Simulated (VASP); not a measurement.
A run of VASP 6.6.1 is set up as follows.

INCAR

```
SYSTEM = Mn
PREC = Accurate
ENCUT = 520
EDIFF = 1E-7
ISMEAR = -1
SIGMA = 0.1
LREAL = .False.
LASPH = .True.
NELM = 100
ALGO = Normal
ISIF = 2
LWAVE = .False.
LCHARG = .False.
GGA = PS
NBANDS = 12
```

The input KPOINTS:

```
Automatic mesh
0
Gamma
  16 16 16
  0 0 0
```

Contents of POSCAR:

```
Mn
1.0
    2.1591934396      0.0000000000      0.0000000000
    0.0000000000      2.1591934396      0.0000000000
    0.0000000000      0.0000000000      2.1591934396
Mn
1
Direct
    0.0000000000      0.0000000000      0.0000000000
```

Potentials or basis: VASP PAW PBE potentials, release 64 (Mn_pv).

Launch:

```sh
$ cat potpaw_PBE.64/Mn_pv/POTCAR > POTCAR
$ mpirun -np 1 vasp_std > vasp.out
```

(1) What does it give for the pressure?

Answers

(1) 40.4 GPa.

Caveat: the PAW data sets were made with another functional, which shifts forces and pressure a little; the run has no spin polarisation.

Timing: the PBEsol single point behind this needed 4 s of wall time on one MPI rank of Intel Xeon 6975P-C (Granite Rapids). The host was shared with other jobs, which can slow a run.
